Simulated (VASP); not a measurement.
# CdS (P1) in VASP: single point with r2SCAN

Aim: the single point of CdS with r2SCAN.

All numbers are computed with VASP 6.6.1; they aren't measurements. Logs are shortened: lines on timing, memory, paths and dates and some standing lists are left out, and cuts for length are marked.

## 1. The cell of the first run

The typed cell holds 16 atoms: a = 8.329 Å, b = 8.329 Å, c = 6.766 Å, α = 90.00°, β = 90.00°, γ = 120.00°.

## 2. Single point, r2SCAN

File POSCAR:

```
CdS
1.0
    8.3292424744      0.0000000001      0.0000000000
   -4.1646212373      7.2133355771      0.0000000000
    0.0000000000      0.0000000000      6.7659754123
Cd S
8 8
Direct
    0.1693026954      0.3327100167     -0.0067817273
    0.3320355560      0.1666539685      0.5015557689
    0.1666910916      0.8355563020      0.0001684901
    0.3287631255      0.6662819092      0.5002495270
    0.6616313476      0.3275397317      0.0042107750
    0.8360439692      0.1670451883      0.4987546945
    0.6714434670      0.8365177158     -0.0014318704
    0.8272631413      0.6650228523      0.4975659524
    0.1777526357      0.3445131553      0.3868924790
    0.3357764604      0.1657352534      0.8695501597
    0.1660866340      0.8327914230      0.3679051206
    0.3454148226      0.6755130061      0.8667374093
    0.6653297405      0.3239835406      0.3818841841
    0.8322415585      0.1658565565      0.8763298178
    0.6647461558      0.8333381881      0.3746125053
    0.8365843998      0.6676387017      0.8767531122
```

File INCAR.step1:

```
ALGO     = Normal         # electronic algorithm
EDIFF    = 1E-4           # SCF threshold, eV
ENCUT    = 520            # plane-wave cutoff, eV
GGA      = PE             # functional
ISMEAR   = -1             # smearing method
LASPH    = True           # aspherical terms in the spheres
LCHARG   = False          # write CHGCAR
LREAL    = Auto         
LWAVE    = True           # write WAVECAR
NBANDS   = 86             # bands
NELM     = 100            # most SCF steps
PREC     = Accurate       # precision mode
SIGMA    = 0.026          # smearing width, eV
```

File INCAR.step2:

```
ALGO     = Normal         # electronic algorithm
EDIFF    = 1E-7           # SCF threshold, eV
ENCUT    = 520            # plane-wave cutoff, eV
ISIF     = 2              # what is computed and relaxed
ISMEAR   = -1             # smearing method
ISTART   = 1            
LASPH    = True           # aspherical terms in the spheres
LCHARG   = False          # write CHGCAR
LMIXTAU  = True         
LREAL    = Auto         
LWAVE    = False          # write WAVECAR
METAGGA  = R2SCAN         # meta-GGA
NBANDS   = 86             # bands
NELM     = 100            # most SCF steps
PREC     = Accurate       # precision mode
SIGMA    = 0.026          # smearing width, eV
```

File KPOINTS:

```
k-points
0
Gamma
  3 3 2
```

Potentials or basis: VASP PAW PBE potentials, release 64 (Cd, S).

The run is started by

```console
> cat potpaw_PBE.64/Cd/POTCAR potpaw_PBE.64/S/POTCAR > POTCAR
> cp INCAR.step1 INCAR
> mpirun -np 1 vasp_std > vasp.out
> cp INCAR.step2 INCAR
> mpirun -np 1 vasp_std > vasp.out
```

OUTCAR:

```text
EDIFF = 1E-7
   ENCUT = 520
   ISIF = 2
   ISMEAR = -1
   ISTART = 1
   LASPH = True
   LREAL = Auto
   METAGGA = R2SCAN
   NELM = 100
   PREC = Accurate

 ion  position               nearest neighbor table
   1  0.169  0.333  0.993-  10 2.55  14 2.56  12 2.62   9 2.67
   2  0.332  0.167  0.502-  10 2.49   9 2.52  13 2.54  11 2.57
   3  0.167  0.836  0.000-  11 2.49  16 2.52  10 2.54  12 2.61
   4  0.329  0.666  0.500-   9 2.45  12 2.48  11 2.54  15 2.57
   5  0.662  0.328  0.004-  10 2.52  14 2.55  13 2.56  16 2.60
   6  0.836  0.167  0.499-  13 2.49  15 2.55  14 2.55   9 2.58
[... 8 lines left out ...]
  15  0.665  0.833  0.375-   8 2.53   7 2.54   6 2.55   4 2.57
  16  0.837  0.668  0.877-   3 2.52   7 2.55   8 2.57   5 2.60

  LATTYP: Found a hexagonal cell.
 ALAT       =     8.3292424744
 C/A-ratio  =     0.8123158178

  Lattice vectors:

 A1 = (   8.3292424744,   0.0000000001,   0.0000000000)
 A2 = (  -4.1646212373,   7.2133355771,   0.0000000000)
 A3 = (   0.0000000000,   0.0000000000,   6.7659754123)

Analysis of symmetry for initial positions (statically):
=====================================================================
 Subroutine PRICEL returns:
 Original cell was already a primitive cell.

 Routine SETGRP: Setting up the symmetry group for a
 hexagonal supercell.

 Subroutine GETGRP returns: Found  1 space group operations
 (whereof  1 operations were pure point group operations)
 out of a pool of 24 trial point group operations.

The static configuration has the point symmetry C_1 .

Analysis of symmetry for dynamics (positions and initial velocities):
=====================================================================
 Subroutine PRICEL returns:
 Original cell was already a primitive cell.

 Routine SETGRP: Setting up the symmetry group for a
 hexagonal supercell.

 Subroutine GETGRP returns: Found  1 space group operations
 (whereof  1 operations were pure point group operations)
 out of a pool of 24 trial point group operations.

The dynamic configuration has the point symmetry C_1 .

 Subroutine INISYM returns: Found  1 space group operations
 (whereof  1 operations are pure point group operations),
 and found     1 'primitive' translations

----------------------------------------------------------------------------------------

                                     Primitive cell
[... 107 lines left out ...]
   NSW    =      0    number of steps for IOM
   IBRION =     -1    ionic relax: 0-MD 1-quasi-New 2-CG
   NFREE  =      0    steps in history (QN), initial steepest desc. (CG)
   ISIF   =      2    stress and relaxation
   ISYM   =      2    0-nonsym 1-usesym 2-fastsym
   POTIM  = 0.5000    time-step for ionic-motion
   TEBEG  =    0.0;   TEEND  =   0.0 temperature during run
   PSTRESS=    0.0 pullay stress
   NELECT =     144.0000    total number of electrons
   NUPDOWN=      -1.0000    fix difference up-down
   EMIN   =  10.00;   EMAX   =-10.00  energy-range for DOS
   EFERMI =   0.00;   METHOD = LEGACY
   ISMEAR =    -1;   SIGMA  =   0.03  broadening in eV -4-tet -1-fermi 0-gaus
   EFERMI_NEDOS =   21; number of points for ismear=-14 and -15
   IALGO  =     38    algorithm
   IMIX   =      4    mixing-type and parameters
     AMIX     =   0.40;   BMIX     =  1.00
     AMIX_MAG =   1.60;   BMIX_MAG =  1.00
  volume/ion in A,a.u.               =      25.41       171.45
  Fermi-wavevector in a.u.,A,eV,Ry     =   1.158346  2.188957 18.255828  1.341765
  Thomas-Fermi vector in A             =   2.294949
   LORBIT       =      0    0 simple, 1 ext, 2 COOP (PROOUT), +10 PAW based schemes
   METAGGA = R2SCAN    functional components
   LHFCALC =     F    Hartree Fock is set to
   AEXX    =    0.0000 exact exchange contribution
   IVDW    =     0    specifies the selected vdW correction
   LEPSILON=     F    determine dielectric tensor
   LRPA    =     F    only Hartree local field effects (RPA)
 non-spin polarized calculation
  energy-cutoff  :      520.00
  volume of cell :      406.51
 maximum number of plane-waves:     10956
 NGX is ok and might be reduce to    64

 number of electron     143.9999992 magnetization

 Free energy of the ion-electron system (eV)
  ---------------------------------------------------
  ext. energy  EPLUGINS =         0.00000000
  ---------------------------------------------------
  free energy    TOTEN  =      -237.35888416 eV

  energy without entropy =     -237.35888416  energy(sigma->0) =     -237.35888416

 E-fermi :   1.4374     XC(G=0):  -9.6086

 val. band max:        0.8546841593   @ k =   0.0000   0.0000   0.0000
 cond. band min:       2.4634741720   @ k =   0.0000   0.0000   0.0000
 fundamental gap:      1.6087900127
 Fermi energy:         1.4373713098

 k-point     1 :       0.0000    0.0000    0.0000
  band No.  band energies     occupation
      1     -11.9059      2.00000
      2     -11.5749      2.00000
      3     -11.4891      2.00000
      4     -11.4765      2.00000
      5     -11.4600      2.00000
      6     -11.3543      2.00000
[... 859 lines left out ...]
     83       6.6281      0.00000
     84       6.7018      0.00000
 [bands above 84 left out]

------------------------ aborting loop because EDIFF is reached ----------------------------------------

  FORCE on cell =-STRESS in cart. coord.  units (eV):
  Direction    XX          YY          ZZ          XY          YZ          ZX
  --------------------------------------------------------------------------------------
  -------------------------------------------------------------------------------------
  Total        0.8783198      0.5778398      1.7314965     -0.2433631      0.3351413      0.8244657
  in kB        3.4617140      2.2774349      6.8243321     -0.9591647      1.3208893      3.2494596
  external PRESSURE =       4.1878270 kB  Pullay stress =       0.0000000 kB

 VOLUME and BASIS-vectors are now :
 -----------------------------------------------------------------------------
  energy-cutoff  :      520.00
  volume of cell :      406.51
      direct lattice vectors                 reciprocal lattice vectors
     8.329242474  0.000000000  0.000000000     0.120058937  0.069316060  0.000000000
    -4.164621237  7.213335577  0.000000000    -0.000000000  0.138632120  0.000000000
     0.000000000  0.000000000  6.765975412     0.000000000  0.000000000  0.147798350

 POSITION                                       TOTAL-FORCE (eV/Angst)
 -----------------------------------------------------------------------------------
      0.02455      2.39995      6.72009        -0.072640      0.271889      0.214514
      2.07155      1.20213      3.39351         0.062753     -0.166932     -0.300559
     -2.09137      6.02715      0.00114         0.245174     -0.147796     -0.284035
     -0.03646      4.80612      3.38468         0.062448      0.512314     -0.133475
      4.14681      2.36265      0.02849         0.135688      0.256766      0.001891
      6.26793      1.20495      3.37456         0.286215     -0.092003      0.027014
[... 8 lines left out ...]
      2.06629      6.01115      2.53462         0.065814      0.059808      0.001401
      4.18765      4.81590      5.93209        -0.059022     -0.260380     -0.066980
 -----------------------------------------------------------------------------------
    total drift:                                0.003799      0.006973     -0.013635

  FREE ENERGIE OF THE ION-ELECTRON SYSTEM (eV)
  ---------------------------------------------------
  free  energy   TOTEN  =      -237.3588841637 eV

  energy  without entropy=     -237.3588841637  energy(sigma->0) =     -237.35888416
```

OUTCAR.step1:

```text
EDIFF = 1E-4
   ENCUT = 520
   GGA = PE
   ISMEAR = -1
   LASPH = True
   LREAL = Auto
   NELM = 100
[... 1120 lines left out ...]
      4.14681      2.36265      0.02849         0.132958      0.254467      0.004523
      6.26793      1.20495      3.37456         0.287031     -0.088805      0.029322
[... 8 lines left out ...]
      2.06629      6.01115      2.53462         0.054108      0.056780     -0.001365
      4.18765      4.81590      5.93209        -0.059529     -0.255438     -0.065824
 -----------------------------------------------------------------------------------
    total drift:                                0.003160      0.005844     -0.000603

  FREE ENERGIE OF THE ION-ELECTRON SYSTEM (eV)
  ---------------------------------------------------
  free  energy   TOTEN  =       -48.9646442903 eV

  energy  without entropy=      -48.9646442902  energy(sigma->0) =      -48.96464429
```

It took 18 min on 1 thread of Intel Xeon Platinum 8488C (Sapphire Rapids), shared host; peak memory 0.63 GiB.

Results:

| Item | Value |
| --- | --- |
| Free energy | -237.3589 eV |
| Pressure | 0.4 GPa |
| Largest force | 1.054 eV/Å |
| Band gap on the k mesh | 1.61 eV |

Forces in eV/Å, atoms in the order of the input:
```
Cd  -0.073  0.272  0.215
Cd   0.063 -0.167 -0.301
Cd   0.245 -0.148 -0.284
Cd   0.062  0.512 -0.133
Cd   0.136  0.257  0.002
Cd   0.286 -0.092  0.027
Cd   0.104 -0.095  0.062
Cd   0.177 -0.054 -0.009
S   -0.237 -0.714 -0.738
S   -0.151  0.034  0.392
S   -0.216  0.055  0.425
S   -0.390 -0.323  0.582
S   -0.193  0.402 -0.214
S    0.181  0.261  0.040
S    0.066  0.060  0.001
S   -0.059 -0.260 -0.067
```

Caveat: the k points lie up to 0.46 Å⁻¹ apart; the atoms stand as in a frame of molecular dynamics; the PAW data sets were made with another functional, which shifts forces and pressure a little. r2SCAN opens gaps a little over a GGA but as a rule still falls short of measured ones.
